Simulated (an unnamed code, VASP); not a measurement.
## One calculation of Pt, two programs

```
Pt
1.0
     2.73297    0.00000    0.00000
    -1.36648    2.36682    0.00000
     0.00000    0.00000    4.76535
Pt
2
Direct
  0.66667 0.33333 0.75000
  0.33333 0.66667 0.25000
```

Alike in both runs: task single point; functional r2SCAN; k mesh 12 × 12 × 8; occupations gaussian, width 0.15 eV; no spin polarisation.

```csv
,VASP,unnamed code
version,VASP 6.6.1,unnamed code
potentials or method,"VASP PAW PBE potentials, release 64 (Pt_sv_GW)","scalar-relativistic, plane waves, PAW"
plane-wave cutoff (eV),630,500
valence electrons in the cell,36,36
```

|  | VASP | unnamed code | unnamed code less VASP |
| --- | --- | --- | --- |
| gap on the k mesh at the Fermi level (eV) | none | none | - |
| pressure (GPa) | -0.6 | 0.1 | +0.74 |
| traceless stress, the component that is largest in VASP (GPa) | -0.16 | -0.16 | -0.009 |

VASP's potentials were made for PBE, not for r2SCAN. A gap of «none» marks a metal or a gap that the smearing closes. With one functional, cell and mesh, what is left measures potentials, basis and numerics.

Spin-orbit coupling is off throughout.

Cost of the runs:

|  | VASP | unnamed code |
| --- | --- | --- |
| wall time | not given | 7.2 s |
| run on | 1 core | 1 thread |
| processor | Intel Xeon 6975P-C (Granite Rapids) | Intel Xeon Platinum 8375C (Ice Lake) |
| launch command | `mpirun -np 1 vasp_std > vasp.out` | `dft run input.yaml --threads 1 --pin off --max-ram 2560MiB --backend cpu --events-out ev --progress --plain --runs-dir out` |

Each run was timed once on a shared host, so it is rough. A time includes anything else that the run computed. The unnamed code was a development build. These times show the scale of the cost.
